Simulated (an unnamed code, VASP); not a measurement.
This is a calculation of PbS for the unnamed code.

input.yaml

```yaml
crystal:
  lattice:
    - [0.0, 2.9853913009, 2.9853913009]
    - [2.9853913009, 0.0, 2.9853913009]
    - [2.9853913009, 2.9853913009, 0.0]
  atoms:
    - { symbol: Pb, position: [0.0, 0.0, 0.0] }
    - { symbol: S, position: [0.5, 0.5, 0.5] }
hamiltonian:
  xc:
    exchange: hjs_pbesol
    correlation: pbesol
    exx: { coeff: 0.25, omega: 0.207 }
  pseudopotentials: { kind: paw }
kpoints:
  mp_grid: { grid: [4, 4, 4] }
scf:
  occupations: { method: fermi_dirac, width: 0.05 }
output:
  forces: true
  stress: true
  eigenvalues: true
```

Potentials or basis: unnamed-code PAW.

Command:

```sh
$ dft run input.yaml --threads 2 --pin off --max-ram 5632MiB --backend cpu --events-out ev --progress --plain --runs-dir out
```

Q: Set up the same calculation for VASP 6.6.1. Potentials there: VASP PAW PBE potentials, release 64 (Pb_d, S).

A: As run (the cutoff follows the program's own potentials):

Contents of POSCAR:

```
PbS
1.0
    0.0000000000      2.9853913009      2.9853913009
    2.9853913009      0.0000000000      2.9853913009
    2.9853913009      2.9853913009      0.0000000000
Pb S
1 1
Direct
    0.0000000000      0.0000000000      0.0000000000
    0.5000000000      0.5000000000      0.5000000000
```

INCAR.step1

```
PREC = Accurate
ENCUT = 520
EDIFF = 1E-5
ISMEAR = -1
SIGMA = 0.05
LREAL = False
LASPH = True
NELM = 80
ALGO = Normal
ISIF = 2
LWAVE = True
NBANDS = 17
GGA = PE
```

File INCAR.step2:

```
PREC = Accurate
ENCUT = 520
EDIFF = 1E-6
ISMEAR = -1
SIGMA = 0.05
LREAL = False
LASPH = True
NELM = 80
ALGO = Normal
ISIF = 2
LWAVE = False
LCHARG = True
GGA = PS
LHFCALC = True
AEXX = 0.25
HFSCREEN = 0.207
PRECFOCK = Normal
LELF = True
LVHAR = True
NBANDS = 17
ISTART = 1
```

KPOINTS

```
Automatic mesh
0
Gamma
  4 4 4
```

Potentials or basis: VASP PAW PBE potentials, release 64 (Pb_d, S).

The run is started by

```bash
$ cat potpaw_PBE.64/Pb_d/POTCAR potpaw_PBE.64/S/POTCAR > POTCAR
$ cp INCAR.step1 INCAR
$ mpirun -np 1 vasp_std > vasp.out
$ cp INCAR.step2 INCAR
$ mpirun -np 1 vasp_std > vasp.out
```

Both were run:

|  | VASP | unnamed code | unnamed code less VASP |
| --- | --- | --- | --- |
| gap on the k mesh at the Fermi level (eV) | 0.79 | 0.78 | -0.005 |
| least direct gap on the mesh (eV) | 0.79 | 0.78 | -0.005 |
| pressure (GPa) | -2.1 | -2.0 | +0.09 |

VASP's potentials were made for PBE, not for PBEsol-based screened hybrid. With one functional, cell and mesh, what is left measures potentials, basis and numerics.

The k mesh is coarse, so the values compare programs but aren't converged. Neither program's run includes spin-orbit coupling.

Run times:

- unnamed code: 7.5 s of wall time on 2 threads of an Arm Neoverse V2, started by `dft run input.yaml --threads 2 --pin off --max-ram 5632MiB --backend cpu --events-out ev --progress --plain --runs-dir out`.

Each time is that of a single run on a shared host, so it is rough. A run may also have computed things that aren't shown. The unnamed code was a development build.
